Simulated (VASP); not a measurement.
The system is La3Zn.

```
La Zn
1.0
     4.96366    0.00000    0.00000
     0.00000    4.96366    0.00000
     0.00000    0.00000    4.96366
La Zn
3 1
Direct
  0.00000 0.50000 0.50000
  0.50000 0.00000 0.50000
  0.50000 0.50000 0.00000
  0.00000 0.00000 0.00000
```

```yaml
Program: VASP 6.6.1
Task: relaxation of cell and atoms
Functional: LDA
Potentials_or_basis: VASP PAW LDA potentials, release 64 (La, Zn)
Cutoff: 600 eV
k_mesh: 5 × 5 × 5
Occupations: fermi-dirac, width 0.1 eV
Spin: no spin polarisation
```

At the start: pressure -4.0 GPa; volume 30.57 Å³/atom.

How do energy, volume and symmetry change on relaxing?

Over 3 steps the energy falls by 44.4 meV/atom and the volume is 27.35 Å³/atom (-10.6 %); space group Pm-3m (No. 221, to 0.1 Å) before and after.

Step by step:
| step | energy change (eV) | largest force (eV/Å) | pressure (GPa) | volume (Å³) |
| --- | --- | --- | --- | --- |
| 1 | 0.0000 | 0.0000 | -4.02 | 122.29 |
| 2 | -0.1775 | 0.0000 | 0.08 | 109.20 |
| 3 | -0.1776 | 0.0000 | 0.00 | 109.39 |

Final structure:
```cif
data_structure
_symmetry_space_group_name_H-M 'P 1'
_symmetry_Int_Tables_number 1
_cell_length_a 4.7825
_cell_length_b 4.7825
_cell_length_c 4.7825
_cell_angle_alpha 90.000
_cell_angle_beta 90.000
_cell_angle_gamma 90.000
_cell_volume 109.39
loop_
_atom_site_label
_atom_site_type_symbol
_atom_site_fract_x
_atom_site_fract_y
_atom_site_fract_z
_atom_site_occupancy
La1 La 0.00000 0.50000 0.50000 1
La2 La 0.50000 0.00000 0.50000 1
La3 La 0.50000 0.50000 0.00000 1
Zn1 Zn 0.00000 0.00000 0.00000 1
```

Cost: the LDA cell relaxation behind this (4 atoms in its input) took 50 s on one MPI rank of Intel Xeon 8481C. The command was `mpirun -np 1 vasp_std > vasp.out`. The host was shared, so the time is rough.
